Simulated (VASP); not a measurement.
# RuC18 in VASP: notebook

The runs below take RuC18 through single point, with PBE.

Everything below comes from runs of VASP 6.6.1. Logs are shortened: lines on timing, memory, paths and dates and some standing lists are left out, and cuts for length are marked.

### Step 1. The cell of the first run

The cell holds a slab with vacuum, 19 atoms: a = 7.398 Å, b = 7.398 Å, c = 13.000 Å, α = 90.00°, β = 90.00°, γ = 120.00°.

### Step 2. Single point, PBE

Input file INCAR:

```
PREC = Accurate
ENCUT = 520
EDIFF = 1E-6
ISMEAR = 0
SIGMA = 0.02
LREAL = Auto
LASPH = T
NELM = 100
ALGO = Normal
ISIF = 2
LWAVE = F
LCHARG = T
GGA = PE
LELF = T
LVHAR = T
NBANDS = 58
```

Input file KPOINTS:

```
Automatic mesh
0
Gamma
  2 2 1
```

Input file POSCAR:

```
RuC18
1.0
    7.3980000000      0.0000000000      0.0000000000
   -3.6990000000      6.4068560000      0.0000000000
    0.0000000000      0.0000000000     13.0000000000
C Ru
18 1
Direct
   -0.0012610630     -0.0054237211      0.0759991538
    0.2203971740      0.1054050536      0.0780700769
   -0.0010443974      0.3262261552      0.0795224615
    0.2211376582      0.4388038376      0.0809574615
   -0.0010434665      0.6631436698      0.0795227692
    0.2211382634      0.7727471946      0.0809578462
    0.3306104763     -0.0062689094      0.0805692308
    0.5535606052      0.1040511914      0.0800405385
    0.3306102227      0.3272923568      0.0805688462
    0.5535598597      0.4399226391      0.0800403846
    0.3315672794      0.6609901955      0.0797514615
    0.5535204273      0.7719667806      0.0781006154
    0.6650268062     -0.0068560929      0.0774192308
    0.8875783764      0.1045606457      0.0763000000
    0.6637426951      0.3270785234      0.0711715385
    0.8881300383      0.4392722421      0.0760336154
    0.6650267640      0.6622962963      0.0774200000
    0.8875785524      0.7734317737      0.0763003077
    0.7519020279      0.3711533395      0.2204856923
```

Potentials or basis: VASP PAW PBE potentials, release 64 (C, Ru_pv).

Launch:

```
cat potpaw_PBE.64/C/POTCAR potpaw_PBE.64/Ru_pv/POTCAR > POTCAR
mpirun -np 1 vasp_std > vasp.out
```

OUTCAR:

```text
PREC = Accurate
   ENCUT = 520
   EDIFF = 1E-6
   ISMEAR = 0
   LREAL = Auto
   LASPH = T
   NELM = 100
   ISIF = 2
   GGA = PE

 ion  position               nearest neighbor table
   1  0.999  0.995  0.076-  18 1.42  14 1.42   2 1.42
   2  0.220  0.105  0.078-   1 1.42   7 1.42   9 1.42
   3  0.999  0.326  0.080-  14 1.42   4 1.42  16 1.44
   4  0.221  0.439  0.081-   9 1.42  11 1.42   3 1.42
   5  0.999  0.663  0.080-  18 1.42   6 1.42  16 1.44
   6  0.221  0.773  0.081-   7 1.42  11 1.42   5 1.42
   7  0.331  0.994  0.081-   6 1.42   2 1.42   8 1.43
   8  0.554  0.104  0.080-  13 1.43   7 1.43  15 1.43  19 2.55
   9  0.331  0.327  0.081-   4 1.42   2 1.42  10 1.43
  10  0.554  0.440  0.080-  17 1.43   9 1.43  15 1.43  19 2.55
  11  0.332  0.661  0.080-  12 1.42   6 1.42   4 1.42
  12  0.554  0.772  0.078-  17 1.42  13 1.42  11 1.42
  13  0.665  0.993  0.077-  12 1.42   8 1.43  14 1.43
  14  0.888  0.105  0.076-   1 1.42   3 1.42  13 1.43
  15  0.664  0.327  0.071-  10 1.43   8 1.43  16 1.44  19 2.02
  16  0.888  0.439  0.076-   5 1.44   3 1.44  15 1.44  19 2.07
  17  0.665  0.662  0.077-  12 1.42  10 1.43  18 1.43
  18  0.888  0.773  0.076-   1 1.42   5 1.42  17 1.43
  19  0.752  0.371  0.220-  15 2.02  16 2.07   8 2.55  10 2.55

  LATTYP: Found a hexagonal cell.
 ALAT       =     7.3980000000
 C/A-ratio  =     1.7572316842

  Lattice vectors:

 A1 = (   7.3980000000,   0.0000000000,   0.0000000000)
 A2 = (  -3.6990000000,   6.4068560000,   0.0000000000)
 A3 = (   0.0000000000,   0.0000000000,  13.0000000000)

Analysis of symmetry for initial positions (statically):
=====================================================================
 Subroutine PRICEL returns:
 Original cell was already a primitive cell.

 Routine SETGRP: Setting up the symmetry group for a
 hexagonal supercell.

 Subroutine GETGRP returns: Found  2 space group operations
 (whereof  1 operations were pure point group operations)
 out of a pool of 24 trial point group operations.

The static configuration has the point symmetry C_1 .
 The point group associated with its full space group is C_1h.

Analysis of symmetry for dynamics (positions and initial velocities):
=====================================================================
 Subroutine PRICEL returns:
 Original cell was already a primitive cell.

 Routine SETGRP: Setting up the symmetry group for a
 hexagonal supercell.

 Subroutine GETGRP returns: Found  2 space group operations
 (whereof  1 operations were pure point group operations)
 out of a pool of 24 trial point group operations.

The dynamic configuration has the point symmetry C_1 .
 The point group associated with its full space group is C_1h.

 Subroutine INISYM returns: Found  2 space group operations
 (whereof  1 operations are pure point group operations),
 and found     1 'primitive' translations

----------------------------------------------------------------------------------------

                                     Primitive cell

  volume of cell :     616.1730

  direct lattice vectors                    reciprocal lattice vectors
     7.398000000  0.000000000  0.000000000     0.135171668  0.078041398  0.000000000
    -3.699000000  6.406856000  0.000000000     0.000000000  0.156082796  0.000000000
     0.000000000  0.000000000 13.000000000     0.000000000  0.000000000  0.076923077

  length of vectors
     7.398000000  7.398000054 13.000000000     0.156082797  0.156082796  0.076923077

  position of ions in fractional coordinates (direct lattice)
     0.998738937  0.994576279  0.075999154
     0.220397174  0.105405054  0.078070077
     0.998955603  0.326226155  0.079522461
     0.221137658  0.438803838  0.080957461
     0.998956533  0.663143670  0.079522769
     0.221138263  0.772747195  0.080957846
[... 11 lines left out ...]
     0.887578552  0.773431774  0.076300308
     0.751902028  0.371153339  0.220485692

  ion indices of the primitive-cell ions
   primitive index   ion index
                 1           1
                 2           2
                 3           3
                 4           4
                 5           5
                 6           6
[... 11 lines left out ...]
                18          18
                19          19

----------------------------------------------------------------------------------------

 KPOINTS: Automatic mesh

Automatic generation of k-mesh.
 Grid dimensions read from file:
 generate k-points for:    2    2    1

 Generating k-lattice:

  Cartesian coordinates                     Fractional coordinates (reciprocal lattice)
     0.067585834  0.039020699  0.000000000     0.500000000 -0.000000000  0.000000000
     0.000000000  0.078041398  0.000000000     0.000000000  0.500000000  0.000000000
     0.000000000  0.000000000  0.076923077     0.000000000  0.000000000  1.000000000

  Length of vectors
     0.078041399  0.078041398  0.076923077

  Shift w.r.t. Gamma in fractional coordinates (k-lattice)
     0.000000000  0.000000000  0.000000000

 Subroutine IBZKPT returns following result:
 ===========================================

 Found      3 irreducible k-points:

 Following reciprocal coordinates:
            Coordinates               Weight
  0.000000  0.000000  0.000000      1.000000
  0.500000  0.000000  0.000000      1.000000
  0.000000  0.500000  0.000000      2.000000
   k-points           NKPTS =      3   k-points in BZ     NKDIM =      3   number of bands    NBANDS=     58
   number of dos      NEDOS =    301   number of ions     NIONS =     19
   total plane-waves  NPLWV = 307328
   dimension x,y,z NGX =    56 NGY =   56 NGZ =   98
   dimension x,y,z NGXF=   112 NGYF=  112 NGZF=  196
   ions per type =              18   1
   NGX,Y,Z   is equivalent  to a cutoff of  12.58, 12.58, 12.53 a.u.
   NGXF,Y,Z  is equivalent  to a cutoff of  25.17, 25.17, 25.06 a.u.
 SYSTEM =  unknown system
   PREC   = accura    normal or accurate (medium, high low for compatibility)
   ISTART =      0    job   : 0-new  1-cont  2-samecut
   ICHARG =      2    charge: 1-file 2-atom 10-const
   ISPIN  =      1    spin polarized calculation?
   LNONCOLLINEAR =      F non collinear calculations
   LSORBIT =      F    spin-orbit coupling
   LASPH  =      T    aspherical Exc in radial PAW
   ENCUT  =  520.0 eV  38.22 Ry    6.18 a.u.  13.76 13.76 24.17*2*pi/ulx,y,z
   NELM   =    100;   NELMIN=  2; NELMDL= -5     # of ELM steps
   EDIFF  = 0.1E-05   stopping-criterion for ELM
   LREAL  =      T    real-space projection
   EDIFFG = 0.1E-04   stopping-criterion for IOM
   NSW    =      0    number of steps for IOM
   IBRION =     -1    ionic relax: 0-MD 1-quasi-New 2-CG
   NFREE  =      0    steps in history (QN), initial steepest desc. (CG)
   ISIF   =      2    stress and relaxation
   ISYM   =      2    0-nonsym 1-usesym 2-fastsym
   POTIM  = 0.5000    time-step for ionic-motion
   TEBEG  =    0.0;   TEEND  =   0.0 temperature during run
   PSTRESS=    0.0 pullay stress
   NELECT =      86.0000    total number of electrons
   NUPDOWN=      -1.0000    fix difference up-down
   EMIN   =  10.00;   EMAX   =-10.00  energy-range for DOS
   EFERMI =   0.00;   METHOD = LEGACY
   ISMEAR =     0;   SIGMA  =   0.02  broadening in eV -4-tet -1-fermi 0-gaus
   EFERMI_NEDOS =   21; number of points for ismear=-14 and -15
   IALGO  =     38    algorithm
   IMIX   =      4    mixing-type and parameters
     AMIX     =   0.40;   BMIX     =  1.00
     AMIX_MAG =   1.60;   BMIX_MAG =  1.00
  volume/ion in A,a.u.               =      32.43       218.85
  Fermi-wavevector in a.u.,A,eV,Ry     =   0.849194  1.604743  9.811569  0.721130
  Thomas-Fermi vector in A             =   1.964976
   LORBIT       =      0    0 simple, 1 ext, 2 COOP (PROOUT), +10 PAW based schemes
   GGA     = PE    functional components
   LHFCALC =     F    Hartree Fock is set to
   AEXX    =    0.0000 exact exchange contribution
   IVDW    =     0    specifies the selected vdW correction
   LEPSILON=     F    determine dielectric tensor
   LRPA    =     F    only Hartree local field effects (RPA)
 non-spin polarized calculation
 Gauss-broadening in eV      SIGMA  =   0.02
  energy-cutoff  :      520.00
  volume of cell :      616.17
 maximum number of plane-waves:     16651
 NGX is ok and might be reduce to    56

 number of electron      85.9999995 magnetization

 Free energy of the ion-electron system (eV)
  ---------------------------------------------------
  ext. energy  EPLUGINS =         0.00000000
  ---------------------------------------------------
  free energy    TOTEN  =      -169.06708094 eV

  energy without entropy =     -169.06143903  energy(sigma->0) =     -169.06425999

 E-fermi :  -1.2546     XC(G=0):  -3.8146

 val. band max:       -1.3734047648   @ k =   0.0000   0.5000   0.0000
 cond. band min:      -1.2545922210   @ k =   0.0000   0.5000   0.0000
 fundamental gap:      0.1188125438
 Fermi energy:        -1.2545922323

 k-point     1 :       0.0000    0.0000    0.0000
  band No.  band energies     occupation
      1     -42.9431      2.00000
      2     -42.6222      2.00000
      3     -42.5325      2.00000
      4     -20.8967      2.00000
      5     -18.5188      2.00000
      6     -18.3295      2.00000
[... 47 lines left out ...]
     54       3.6627      0.00000
     55       3.7046      0.00000

 k-point     2 :       0.5000    0.0000    0.0000
  band No.  band energies     occupation
      1     -42.9431      2.00000
      2     -42.6222      2.00000
      3     -42.5325      2.00000
      4     -20.3151      2.00000
      5     -20.1717      2.00000
      6     -18.9663      2.00000
[... 47 lines left out ...]
     54       3.4222      0.00000
     55       3.6850      0.00000

 k-point     3 :       0.0000    0.5000    0.0000
  band No.  band energies     occupation
      1     -42.9431      2.00000
      2     -42.6222      2.00000
      3     -42.5325      2.00000
      4     -20.3060      2.00000
      5     -20.1828      2.00000
      6     -18.9697      2.00000
[... 47 lines left out ...]
     54       3.4827      0.00000
     55       3.6906      0.00000
 [bands above 55 left out]

------------------------ aborting loop because EDIFF is reached ----------------------------------------

  FORCE on cell =-STRESS in cart. coord.  units (eV):
  Direction    XX          YY          ZZ          XY          YZ          ZX
  --------------------------------------------------------------------------------------
  -------------------------------------------------------------------------------------
  Total        5.3984186      5.6209105     -0.0416993     -0.1926835     -0.0002434     -0.0004189
  in kB       14.0370065     14.6155314     -0.1084268     -0.5010170     -0.0006328     -0.0010893
  external PRESSURE =       9.5147037 kB  Pullay stress =       0.0000000 kB

 VOLUME and BASIS-vectors are now :
 -----------------------------------------------------------------------------
  energy-cutoff  :      520.00
  volume of cell :      616.17
      direct lattice vectors                 reciprocal lattice vectors
     7.398000000  0.000000000  0.000000000     0.135171668  0.078041398  0.000000000
    -3.699000000  6.406856000  0.000000000     0.000000000  0.156082796  0.000000000
     0.000000000  0.000000000 13.000000000     0.000000000  0.000000000  0.076923077

 POSITION                                       TOTAL-FORCE (eV/Angst)
 -----------------------------------------------------------------------------------
      3.70973      6.37211      0.98799         0.006466      0.003733     -0.000343
      1.24060      0.67532      1.01491         0.003919      0.002263      0.005229
      6.18356      2.09008      1.03379         0.000183      0.001717      0.000870
      0.01284      2.81135      1.05245        -0.000664      0.000429      0.000049
      4.93731      4.24867      1.03380         0.001578     -0.000700      0.000870
     -1.22241      4.95088      1.05245         0.000039     -0.000789      0.000049
[... 11 lines left out ...]
      3.70538      4.95527      0.99190         0.002894      0.001674      0.000855
      4.18967      2.37793      2.86631         0.002894      0.001671      0.040509
 -----------------------------------------------------------------------------------
    total drift:                                0.059788     -0.095509     -0.029993

  FREE ENERGIE OF THE ION-ELECTRON SYSTEM (eV)
  ---------------------------------------------------
  free  energy   TOTEN  =      -169.0670809445 eV

  energy  without entropy=     -169.0614390260  energy(sigma->0) =     -169.06425999
```

Run time: 2.6 min. Hardware: 1 thread of AMD EPYC 9R45 (Zen 5), shared host; peak memory 0.59 GiB.

Results:

```yaml
Free_energy: -169.0671 eV
Largest_force: 0.041 eV/Å
Band_gap_on_the_k_mesh: zero (bands 43 and 44 overlap by 0.12 eV)
```

Forces in eV/Å, atoms in the order of the input:
```
C    0.006  0.004  0.000
C    0.004  0.002  0.005
C    0.000  0.002  0.001
C   -0.001  0.000  0.000
C    0.002 -0.001  0.001
C    0.000 -0.001  0.000
C   -0.001  0.002  0.000
C   -0.006 -0.003  0.001
C    0.001 -0.002  0.000
C   -0.006 -0.004  0.001
C    0.000  0.000  0.000
C   -0.003 -0.002 -0.008
C   -0.003 -0.002  0.001
C    0.003  0.002  0.001
C   -0.009 -0.005 -0.028
C    0.010  0.006 -0.017
C   -0.003 -0.002  0.001
C    0.003  0.002  0.001
Ru   0.003  0.002  0.041
```

Caveat: the k points lie up to 0.49 Å⁻¹ apart; there is no dipole correction, which matters where the two faces differ.

### Step 3. Single point, PBE

Input file INCAR:

```
PREC = Accurate ; ENCUT = 520
EDIFF = 1E-7 ; ISMEAR = 0
SIGMA = 0.02 ; LREAL = Auto
LASPH = T ; NELM = 80
ALGO = Normal ; ISIF = 2
LWAVE = F ; LCHARG = F
GGA = PE ; NBANDS = 58
```

KPOINTS is that of step 2.

Input file POSCAR:

```
RuC18
1.0
    7.3980000000      0.0000000000      0.0000000000
   -3.6990000000      6.4068560000      0.0000000000
    0.0000000000      0.0000000000     13.0000000000
C Ru
18 1
Direct
   -0.0017812776     -0.0044855074      0.0781970000
    0.2196916547      0.1057250233      0.0793311538
   -0.0008332787      0.3260190334      0.0774510000
    0.2200087675      0.4381873106      0.0808030000
   -0.0026578415      0.6608278694      0.0819669231
    0.2211303887      0.7725408531      0.0821613077
    0.3304706496     -0.0066118233      0.0797553077
    0.5513768161      0.1018947515      0.0762940769
    0.3292345135      0.3265487784      0.0816486154
    0.5531424357      0.4382970368      0.0810574615
    0.3310684901      0.6614522006      0.0807320769
    0.5525515062      0.7726688410      0.0796663077
    0.6639241780     -0.0064671346      0.0765186923
    0.8868749286      0.1052243097      0.0762432308
    0.6630924417      0.3247325990      0.0723032308
    0.8870899469      0.4371290692      0.0745393077
    0.6644857339      0.6621690889      0.0804131538
    0.8867928967      0.7736804136      0.0793463077
    0.7660754934      0.4913715869      0.2108029231
```

Potentials or basis: VASP PAW PBE potentials, release 64 (C, Ru_pv).

Launch:

```
cat potpaw_PBE.64/C/POTCAR potpaw_PBE.64/Ru_pv/POTCAR > POTCAR
mpirun -np 1 vasp_std > vasp.out
```

It took 3.1 min on 1 thread of AMD EPYC 9R45 (Zen 5), shared host; peak memory 0.61 GiB.

The run converged. Its results:

```
Free energy            : -169.7777 eV
Largest force          : 0.829 eV/Å
Band gap on the k mesh : zero (bands 43 and 44 overlap by 0.23 eV)
```

Forces in eV/Å, atoms in the order of the input:
```
C    0.014 -0.026  0.043
C    0.014 -0.040  0.018
C    0.021 -0.041 -0.003
C    0.013 -0.043  0.000
C    0.025 -0.042 -0.015
C    0.021 -0.037  0.006
C    0.027 -0.039 -0.005
C    0.014 -0.039 -0.011
C    0.012 -0.044 -0.004
C   -0.008 -0.054 -0.060
C    0.021 -0.052  0.016
C    0.010 -0.039  0.029
C    0.007 -0.040  0.018
C    0.024 -0.034  0.026
C    0.020 -0.041  0.035
C    0.026 -0.052 -0.022
C    0.015 -0.045  0.023
C    0.020 -0.054  0.046
Ru  -0.294  0.762 -0.139
```

Levels at points of the mesh, in eV from the Fermi level:
| k point | band 41 | band 42 | band 43 | band 44 | band 45 | band 46 |
| --- | --- | --- | --- | --- | --- | --- |
| (0.00, 0.00, 0.00) | -1.50 | -1.13 | 0.22 | 0.23 | 0.61 | 0.67 |
| (0.50, 0.00, 0.00) | -1.10 | -0.99 | -0.41 | 0.08 | 0.97 | 1.54 |
| (0.00, 0.50, 0.00) | -1.09 | -0.99 | -0.33 | -0.01 | 0.96 | 1.48 |
| (0.50, 0.50, 0.00) | -1.12 | -0.98 | -0.34 | 0.01 | 0.96 | 1.50 |

Caveat: the k points lie up to 0.49 Å⁻¹ apart; there is no dipole correction, which matters where the two faces differ.

The gap in the log of VASP goes by the Fermi energy; the results here count the filled bands.